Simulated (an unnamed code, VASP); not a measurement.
# Two plane-wave programs on Ta2SiO3

```
Ta Si O
1.0
     5.12861    0.00000    0.00000
    -2.56430    4.44150    0.00000
     0.00000    0.00000    3.13332
Ta Si O
2 1 3
Direct
  0.33333 0.66667 0.00000
  0.66667 0.33333 0.00000
  0.00000 0.00000 0.00000
  0.50000 0.00000 0.50000
  0.50000 0.50000 0.50000
  0.00000 0.50000 0.50000
```

Change from the starting cell: species swapped into the HoCo3B2 type (P6/mmm, No. 191).

Alike in both runs: functional PBE; k mesh 3 × 3 × 4; occupations gaussian, width 0.15 eV; no spin polarisation.

The unnamed code relaxed the structure, and its values are those at the end. VASP's run is a single point on that final structure, the one shown.

|  | VASP | unnamed code |
| --- | --- | --- |
| version | VASP 6.6.1 | unnamed code |
| potentials or method | VASP PAW PBE potentials, release 64 (Ta_sv_GW, Si, O) | scalar-relativistic, plane waves, PAW |
| plane-wave cutoff (eV) | 700 | 420 |
| valence electrons in the cell | 48 | 48 |

```tsv
	VASP	unnamed code	unnamed code less VASP
gap on the k mesh at the Fermi level (eV)	none	none	-
pressure (GPa)	0.1	0.3	+0.19
```

A gap of «none» marks a metal or a gap that the smearing closes.

The k mesh is coarse, so the values compare programs but aren't converged. Spin-orbit coupling is off throughout.

Time and hardware:

|  | unnamed code | VASP |
| --- | --- | --- |
| wall time | 4.2 s | not given |
| run on | 1 thread | 1 core |
| processor | Intel Xeon Platinum 8488C (Sapphire Rapids) | Intel Xeon Platinum 8259CL (Skylake/Cascade Lake) |
| launch command | `dft run input.yaml --threads 1 --pin off --max-ram 2560MiB --backend cpu --events-out ev --progress --plain --runs-dir out` | `mpirun -np 1 vasp_std > vasp.out` |

Each run was timed once on a shared host, so it is rough. The unnamed code's time covers its whole relaxation, of 4 steps. The unnamed code was a development build.
